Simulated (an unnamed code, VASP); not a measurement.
SiC in VASP and in the unnamed code

The input INCAR:

```
ALGO = Normal
EDIFF = 1E-6
ENCUT = 600
GGA_COMPAT = False
ISIF = 2
ISMEAR = 0
LASPH = True
LCHARG = False
LNONCOLLINEAR = True
LORBIT = 11
LORBMOM = True
LREAL = False
LSORBIT = True
LWAVE = False
MAGMOM = 0 0 0 0 0 0 0 0 0 0 0 0
NBANDS = 30
NELM = 200
PREC = Accurate
SIGMA = 0.05
```

KPOINTS

```
k-points
0
Gamma
  12 12 6
```

The input POSCAR:

```
SiC
1.0
    3.0759982064      0.0000000000      0.0000000000
   -1.5379991032      2.6638925888      0.0000000000
    0.0000000000      0.0000000000      5.0480000000
Si C
2 2
Direct
    0.3333333333      0.6666666667     -0.0118858954
    0.6666666667      0.3333333333      0.5118858954
    0.3333333333      0.6666666667      0.3877118575
    0.6666666667      0.3333333333      0.8822881425
```

Input for the unnamed code:

```yaml
crystal:
  lattice:
    - [3.0759982064, 0.0, 0.0]
    - [-1.5379991032, 2.6638925888, 0.0]
    - [0.0, 0.0, 5.048]
  atoms:
    - { symbol: Si, position: [0.3333333333, 0.6666666667, -0.0118858954] }
    - { symbol: Si, position: [0.6666666667, 0.3333333333, 0.5118858954] }
    - { symbol: C, position: [0.3333333333, 0.6666666667, 0.3877118575] }
    - { symbol: C, position: [0.6666666667, 0.3333333333, 0.8822881425] }
basis:
  ecutwfc: 420
kpoints:
  mp_grid: { grid: [12, 12, 6] }
hamiltonian:
  xc: lda
  pseudopotentials: { kind: paw_fr }
scf:
  occupations: { method: gaussian, width: 0.05 }
  initial_density: { chi_scale: 0.3 }
output:
  forces: true
  eigenvalues: true
  stress: true
magnetization:
  noncollinear: true
  spin_orbit: true
```

Alike in both runs: task single point; functional LDA; k mesh 12 × 12 × 6; occupations gaussian, width 0.05 eV; non-collinear spin, spin-orbit coupling.

|  | VASP | unnamed code |
| --- | --- | --- |
| version | VASP 6.6.1 | unnamed code |
| potentials or method | VASP PAW LDA potentials, release 64 (Si, C) | scalar-relativistic, plane waves, PAW |
| plane-wave cutoff (eV) | 600 | 420 |
| valence electrons in the cell | 16 | 16 |

The unnamed code gave:

```
pressure (GPa)                                                : -3.3
traceless stress, the component that is largest in VASP (GPa) : -1.97
rms of the force components (eV/Å)                            : 0.838
```

**Question.** Which values does VASP return?

**Answer.** Pressure (GPa): -3.1; traceless stress, the component that is largest in VASP (GPa): -1.99; rms of the force components (eV/Å): 0.838.

LDA's correlation is that of Perdew and Zunger in VASP and of Perdew and Wang (1992) in the unnamed code. Atom by atom the forces differ by 0.002 eV/Å (rms over components).

Cost of the runs:

- unnamed code: 16 s of wall time on 2 threads of an Intel Xeon Platinum 8259CL (Skylake/Cascade Lake), started by `dft run input.yaml --threads 2 --pin off --max-ram 5120MiB --backend cpu --events-out ev --progress --plain --runs-dir out`.

Each run was timed once on a shared host, so it is rough. A time includes anything else that the run computed. The unnamed code was a development build. These times show the scale of the cost.
